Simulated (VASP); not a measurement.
# B in VASP: notebook

Runs on B. Level: PBE. Tasks: single point.

Program: VASP 6.6.1. These are calculated values, not measurements. Logs are shortened: lines on timing, memory, paths and dates and some standing lists are left out, and cuts for length are marked.

### Step 1. The cell of the first run

It takes space group P6/mmm (No. 191, hexagonal). The conventional cell has a = 1.785 Å, b = 1.785 Å, c = 3.758 Å, α = 90.00°, β = 90.00°, γ = 120.00°. B (site symmetry 6/mmm) has 6 B at 1.79 Å within 2.4 Å.

This isn't the form of B at room conditions, which is rhombohedral.

### Step 2. Single point, PBE (strained)

INCAR

```
PREC = Accurate
ENCUT = 500
EDIFF = 1E-6
ISMEAR = 0
SIGMA = 0.1
LREAL = F
LASPH = T
NELM = 120
ALGO = Normal
ISIF = 2
LWAVE = F
LCHARG = F
GGA = PE
NBANDS = 8
GGA_COMPAT = F
```

KPOINTS

```
regular mesh
0
Gamma
  27 27 12
```

POSCAR

```
B
1.0
    1.7851377989      0.0000000000      0.0000000000
   -0.8925688995      1.5459746831      0.0000000000
    0.0000000000      0.0000000000      3.7575003493
B
1
Direct
    0.0000000000      0.0000000000      0.0000000000
```

Potentials or basis: VASP PAW PBE potentials, release 64 (B).

Run with:

```console
$ cat potpaw_PBE.64/B/POTCAR > POTCAR
$ mpirun -np 1 vasp_std > vasp.out
```

OUTCAR:

```text
PREC = Accurate
   ENCUT = 500
   EDIFF = 1E-6
   ISMEAR = 0
   LREAL = F
   LASPH = T
   NELM = 120
   ISIF = 2
   GGA = PE

 ion  position               nearest neighbor table
   1  0.000  0.000  0.000-

  LATTYP: Found a hexagonal cell.
 ALAT       =     1.7851377989
 C/A-ratio  =     2.1048797194

  Lattice vectors:

 A1 = (   1.7851377989,   0.0000000000,   0.0000000000)
 A2 = (  -0.8925688995,   1.5459746831,   0.0000000000)
 A3 = (   0.0000000000,   0.0000000000,   3.7575003493)

Analysis of symmetry for initial positions (statically):
=====================================================================
 Subroutine PRICEL returns:
 Original cell was already a primitive cell.

 Routine SETGRP: Setting up the symmetry group for a
 hexagonal supercell.

 Subroutine GETGRP returns: Found 24 space group operations
 (whereof 24 operations were pure point group operations)
 out of a pool of 24 trial point group operations.

The static configuration has the point symmetry D_6h.

Analysis of symmetry for dynamics (positions and initial velocities):
=====================================================================
 Subroutine PRICEL returns:
 Original cell was already a primitive cell.

 Routine SETGRP: Setting up the symmetry group for a
 hexagonal supercell.

 Subroutine GETGRP returns: Found 24 space group operations
 (whereof 24 operations were pure point group operations)
 out of a pool of 24 trial point group operations.

The dynamic configuration has the point symmetry D_6h.

 Subroutine INISYM returns: Found 24 space group operations
 (whereof 24 operations are pure point group operations),
 and found     1 'primitive' translations

----------------------------------------------------------------------------------------

                                     Primitive cell

  volume of cell :      10.3699

  direct lattice vectors                    reciprocal lattice vectors
     1.785137799  0.000000000  0.000000000     0.560180845  0.323420561  0.000000000
    -0.892568899  1.545974683  0.000000000     0.000000000  0.646841123  0.000000000
     0.000000000  0.000000000  3.757500349     0.000000000  0.000000000  0.266134373

  length of vectors
     1.785137799  1.785137799  3.757500349     0.646841123  0.646841123  0.266134373

  position of ions in fractional coordinates (direct lattice)
     0.000000000  0.000000000  0.000000000

  ion indices of the primitive-cell ions
   primitive index   ion index
                 1           1

----------------------------------------------------------------------------------------

 KPOINTS: regular mesh

Automatic generation of k-mesh.
 Grid dimensions read from file:
 generate k-points for:   27   27   12

 Generating k-lattice:

  Cartesian coordinates                     Fractional coordinates (reciprocal lattice)
     0.020747439  0.011978539  0.000000000     0.037037037 -0.000000000  0.000000000
     0.000000000  0.023957079  0.000000000     0.000000000  0.037037037  0.000000000
     0.000000000  0.000000000  0.022177864     0.000000000  0.000000000  0.083333333

  Length of vectors
     0.023957079  0.023957079  0.022177864

  Shift w.r.t. Gamma in fractional coordinates (k-lattice)
     0.000000000  0.000000000  0.000000000

 Subroutine IBZKPT returns following result:
 ===========================================

 Found    525 irreducible k-points:

 Following reciprocal coordinates:
            Coordinates               Weight
  0.000000  0.000000  0.000000      1.000000
  0.037037  0.000000  0.000000      6.000000
  0.074074  0.000000  0.000000      6.000000
  0.111111 -0.000000  0.000000      6.000000
  0.148148  0.000000  0.000000      6.000000
  0.185185 -0.000000  0.000000      6.000000
[... 16 lines left out ...]
  0.333333  0.037037  0.000000     12.000000
  0.370370  0.037037  0.000000     12.000000
 [... further k-points ...]
   k-points           NKPTS =    525   k-points in BZ     NKDIM =    525   number of bands    NBANDS=      8
   number of dos      NEDOS =    301   number of ions     NIONS =      1
   total plane-waves  NPLWV =   5488
   dimension x,y,z NGX =    14 NGY =   14 NGZ =   28
   dimension x,y,z NGXF=    28 NGYF=   28 NGZF=   56
   ions per type =               1
   NGX,Y,Z   is equivalent  to a cutoff of  13.04, 13.04, 12.39 a.u.
   NGXF,Y,Z  is equivalent  to a cutoff of  26.08, 26.08, 24.78 a.u.
 SYSTEM =  unknown system
   PREC   = accura    normal or accurate (medium, high low for compatibility)
   ISTART =      0    job   : 0-new  1-cont  2-samecut
   ICHARG =      2    charge: 1-file 2-atom 10-const
   ISPIN  =      1    spin polarized calculation?
   LNONCOLLINEAR =      F non collinear calculations
   LSORBIT =      F    spin-orbit coupling
   LASPH  =      T    aspherical Exc in radial PAW
   ENCUT  =  500.0 eV  36.75 Ry    6.06 a.u.   3.25  3.25  6.85*2*pi/ulx,y,z
   NELM   =    120;   NELMIN=  2; NELMDL= -5     # of ELM steps
   EDIFF  = 0.1E-05   stopping-criterion for ELM
   LREAL  =      F    real-space projection
   EDIFFG = 0.1E-04   stopping-criterion for IOM
   NSW    =      0    number of steps for IOM
   IBRION =     -1    ionic relax: 0-MD 1-quasi-New 2-CG
   NFREE  =      0    steps in history (QN), initial steepest desc. (CG)
   ISIF   =      2    stress and relaxation
   ISYM   =      2    0-nonsym 1-usesym 2-fastsym
   POTIM  = 0.5000    time-step for ionic-motion
   TEBEG  =    0.0;   TEEND  =   0.0 temperature during run
   PSTRESS=    0.0 pullay stress
   NELECT =       3.0000    total number of electrons
   NUPDOWN=      -1.0000    fix difference up-down
   EMIN   =  10.00;   EMAX   =-10.00  energy-range for DOS
   EFERMI =   0.00;   METHOD = LEGACY
   ISMEAR =     0;   SIGMA  =   0.10  broadening in eV -4-tet -1-fermi 0-gaus
   EFERMI_NEDOS =   21; number of points for ismear=-14 and -15
   IALGO  =     38    algorithm
   IMIX   =      4    mixing-type and parameters
     AMIX     =   0.40;   BMIX     =  1.00
     AMIX_MAG =   1.60;   BMIX_MAG =  1.00
  volume/ion in A,a.u.               =      10.37        69.98
  Fermi-wavevector in a.u.,A,eV,Ry     =   1.082740  2.046082 15.950464  1.172326
  Thomas-Fermi vector in A             =   2.218789
   LORBIT       =      0    0 simple, 1 ext, 2 COOP (PROOUT), +10 PAW based schemes
   GGA     = PE    functional components
   LHFCALC =     F    Hartree Fock is set to
   AEXX    =    0.0000 exact exchange contribution
   IVDW    =     0    specifies the selected vdW correction
   LEPSILON=     F    determine dielectric tensor
   LRPA    =     F    only Hartree local field effects (RPA)
 non-spin polarized calculation
 Gauss-broadening in eV      SIGMA  =   0.10
  energy-cutoff  :      500.00
  volume of cell :       10.37
 maximum number of plane-waves:       278
 NGX is ok and might be reduce to    14

 number of electron       3.0000000 magnetization

 Free energy of the ion-electron system (eV)
  ---------------------------------------------------
  ext. energy  EPLUGINS =         0.00000000
  ---------------------------------------------------
  free energy    TOTEN  =        -5.92145721 eV

  energy without entropy =       -5.92036077  energy(sigma->0) =       -5.92090899

 E-fermi :   4.3062     XC(G=0):  -9.6669

 val. band max:        4.2783089699   @ k =   0.2222   0.1481   0.0833
 cond. band min:       4.3082601314   @ k =   0.4074   0.1852   0.3333
 fundamental gap:      0.0299511615
 Fermi energy:         4.3062205856

 k-point     1 :       0.0000    0.0000    0.0000
  band No.  band energies     occupation
      1     -11.8798      2.00000
      2      -1.6193      2.00000
      3       6.9884      0.00000
      4      26.1067      0.00000
      5      26.1067      0.00000
      6      28.8885      0.00000
      7      34.7048      0.00000
      8      46.4554      0.00000

 k-point     2 :       0.0370    0.0000    0.0000
  band No.  band energies     occupation
      1     -11.8196      2.00000
      2      -1.5379      2.00000
      3       7.0608      0.00000
      4      25.8146      0.00000
      5      25.9308      0.00000
      6      28.9453      0.00000
      7      34.8715      0.00000
      8      44.9144      0.00000

 k-point     3 :       0.0741    0.0000    0.0000
  band No.  band energies     occupation
      1     -11.6391      2.00000
      2      -1.2938      2.00000
      3       7.2773      0.00000
      4      24.9758      0.00000
      5      25.4388      0.00000
      6      29.1104      0.00000
      7      35.3063      0.00000
      8      42.7246      0.00000

 k-point     4 :       0.1111   -0.0000    0.0000
  band No.  band energies     occupation
      1     -11.3389      2.00000
      2      -0.8877      2.00000
      3       7.6353      0.00000
      4      23.6743      0.00000
      5      24.7166      0.00000
      6      29.3667      0.00000
      7      35.8318      0.00000
      8      41.0250      0.00000

 k-point     5 :       0.1481    0.0000    0.0000
  band No.  band energies     occupation
      1     -10.9204      2.00000
      2      -0.3212      2.00000
      3       8.1289      0.00000
      4      22.0119      0.00000
      5      23.8612      0.00000
      6      29.6744      0.00000
      7      36.1612      0.00000
      8      40.1522      0.00000
[... 177 lines left out ...]
 k-point    22 :       0.2963    0.0370    0.0000
  band No.  band energies     occupation
      1      -7.6230      2.00000
      2       4.1738      1.93883
      3      10.2396      0.00000
      4      14.6858      0.00000
      5      19.8810      0.00000
      6      26.8783      0.00000
      7      35.0770      0.00000
      8      35.7577      0.00000

 k-point    23 :       0.3333    0.0370    0.0000
  band No.  band energies     occupation
      1      -6.6562      2.00000
      2       5.5195      0.00000
      3       9.0507      0.00000
      4      15.2197      0.00000
      5      19.3212      0.00000
      6      24.6435      0.00000
      7      32.1826      0.00000
      8      35.7452      0.00000

 k-point    24 :       0.3704    0.0370    0.0000
  band No.  band energies     occupation
      1      -5.6624      2.00000
      2       6.9348      0.00000
      3       7.5133      0.00000
      4      16.4110      0.00000
      5      18.9177      0.00000
      6      22.3854      0.00000
      7      29.4440      0.00000
      8      35.7911      0.00000

 [... further k-points ...]

------------------------ aborting loop because EDIFF is reached ----------------------------------------

  FORCE on cell =-STRESS in cart. coord.  units (eV):
  Direction    XX          YY          ZZ          XY          YZ          ZX
  --------------------------------------------------------------------------------------
  -------------------------------------------------------------------------------------
  Total       -1.8001630     -1.8001630      0.0362167      0.0000000      0.0000000      0.0000000
  in kB     -278.1309183   -278.1309183      5.5955941      0.0000000      0.0000000      0.0000000
  external PRESSURE =    -183.5554142 kB  Pullay stress =       0.0000000 kB

 VOLUME and BASIS-vectors are now :
 -----------------------------------------------------------------------------
  energy-cutoff  :      500.00
  volume of cell :       10.37
      direct lattice vectors                 reciprocal lattice vectors
     1.785137799  0.000000000  0.000000000     0.560180845  0.323420561  0.000000000
    -0.892568899  1.545974683  0.000000000     0.000000000  0.646841123  0.000000000
     0.000000000  0.000000000  3.757500349     0.000000000  0.000000000  0.266134373

 POSITION                                       TOTAL-FORCE (eV/Angst)
 -----------------------------------------------------------------------------------
      0.00000      0.00000      0.00000         0.000000      0.000000      0.000000
 -----------------------------------------------------------------------------------
    total drift:                               -0.000000      0.000000     -0.000000

  FREE ENERGIE OF THE ION-ELECTRON SYSTEM (eV)
  ---------------------------------------------------
  free  energy   TOTEN  =        -5.9214572053 eV

  energy  without entropy=       -5.9203607727  energy(sigma->0) =       -5.92090899
```

It took 50 s on 1 thread of Intel Xeon 8259CL, shared host; peak memory 0.14 GiB.

What came out:

* Free energy: -5.9215 eV
* Pressure: -18.4 GPa
* Band gap on the k mesh: zero (an odd number of electrons rules out a gap without spin polarisation)

Stress tensor (GPa, compression positive):
```
-27.81   0.00   0.00
  0.00 -27.81   0.00
  0.00   0.00   0.56
```

Caveat: the cell differs from its parent crystal (strained); the stress differs along the axes, from -28 to 1 GPa; an odd number of electrons without spin polarisation forces a metal; a magnetic or distorted state may lie lower.

### Step 3. Single point, PBE (strained)

INCAR

```
PREC = Accurate
ENCUT = 500
EDIFF = 1E-6
ISMEAR = 0
SIGMA = 0.1
LREAL = False
LASPH = True
NELM = 120
ALGO = Normal
ISIF = 2
LWAVE = False
LCHARG = False
GGA = PE
NBANDS = 8
GGA_COMPAT = False
```

KPOINTS

```
regular mesh
0
Gamma
  24 24 10
```

POSCAR

```
B
1.0
    1.7841674118      0.0157304862      0.0064862719
   -0.8784607052      1.5215377378      0.0000004356
    0.0138509611      0.0079979303      3.7396504231
B
1
Direct
    0.0000000000      0.0000000000      0.0000000000
```

Potentials or basis: VASP PAW PBE potentials, release 64 (B).

Run with:

```console
$ cat potpaw_PBE.64/B/POTCAR > POTCAR
$ mpirun -np 1 vasp_std > vasp.out
```

It took 2.4 min on 1 thread of Intel Xeon 8259CL, shared host; peak memory 0.2 GiB.

Results (log left out):

```
Free energy            : -5.9350 eV
Pressure               : -15.7 GPa
Band gap on the k mesh : zero (an odd number of electrons rules out a gap without spin polarisation)
```

Stress tensor (GPa, compression positive):
```
-24.77  -1.45  -0.09
 -1.45 -23.10  -0.05
 -0.09  -0.05   0.78
```

Levels at points of the mesh, in eV from the Fermi level:
```tsv
k point	band 1	band 2	band 3	band 4	band 5	band 6	band 7
(0.00, 0.00, 0.00)	-16.26	-5.99	2.66	21.85	22.57	24.82	30.66
(0.50, 0.00, 0.00)	-8.26	0.10	5.42	13.63	15.16	16.85	18.35
(0.00, 0.50, 0.00)	-8.03	0.68	5.88	14.03	14.07	17.29	18.82
(0.00, 0.00, 0.50)	-15.98	-7.75	8.93	13.40	21.86	22.58	42.00
(0.50, 0.00, 0.50)	-8.19	0.46	4.46	10.60	15.17	21.96	26.71
(0.00, 0.50, 0.50)	-7.97	1.04	4.93	11.03	14.09	22.37	27.10
```

Caveat: the cell differs from its parent crystal (strained); the stress differs along the axes, from -25 to 1 GPa; an odd number of electrons without spin polarisation forces a metal; a magnetic or distorted state may lie lower.

The gap in the log of VASP goes by the Fermi energy; the results here count the filled bands.